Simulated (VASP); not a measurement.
A run of VASP 6.6.1 is set up as follows.

INCAR

```
  PREC = Accurate
  ENCUT = 600
  EDIFF = 1E-6
  ISMEAR = 0
  SIGMA = 0.05
  LREAL = False
  LASPH = True
  NELM = 120
  ALGO = Normal
  ISIF = 2
  LWAVE = False
  LCHARG = True
  GGA = PE
  LELF = True
  LVHAR = True
  NBANDS = 19
  GGA_COMPAT = False
```

KPOINTS

```
Automatic mesh
0
Gamma
  6 6 6
```

Contents of POSCAR:

```
BaF2
1.0
    0.0000000000      2.9450475000      3.1775512500
    2.9450475000      0.0000000000      3.1775512500
    2.9450475000      2.9450475000      0.0000000000
Ba F
1 2
Direct
    0.0000000000      0.0000000000      0.0000000000
    0.2500000000      0.2500000000      0.2500000000
    0.7500000000      0.7500000000      0.7500000000
```

Potentials or basis: VASP PAW PBE potentials, release 64 (Ba_sv, F).

Launch:

```bash
$ cat potpaw_PBE.64/Ba_sv/POTCAR potpaw_PBE.64/F/POTCAR > POTCAR
$ mpirun -np 1 vasp_std > vasp.out
```

(1) What does it give for the pressure?

(2) What does it give for the band gap on the k mesh?

Results:

(1) 8.1 GPa.

(2) 6.97 eV, indirect (least direct gap 7.05 eV).

Caveat: the cell differs from its parent crystal (strain -0.050 along x and y, +0.025 along z); spin-orbit coupling is left out, which moves the levels of the heavy elements.

Run time: the PBE single point behind this (3 atoms in its input) needed 71 s of wall time on one MPI rank of Intel Xeon 8259CL. The host was shared with other jobs, which can slow a run.
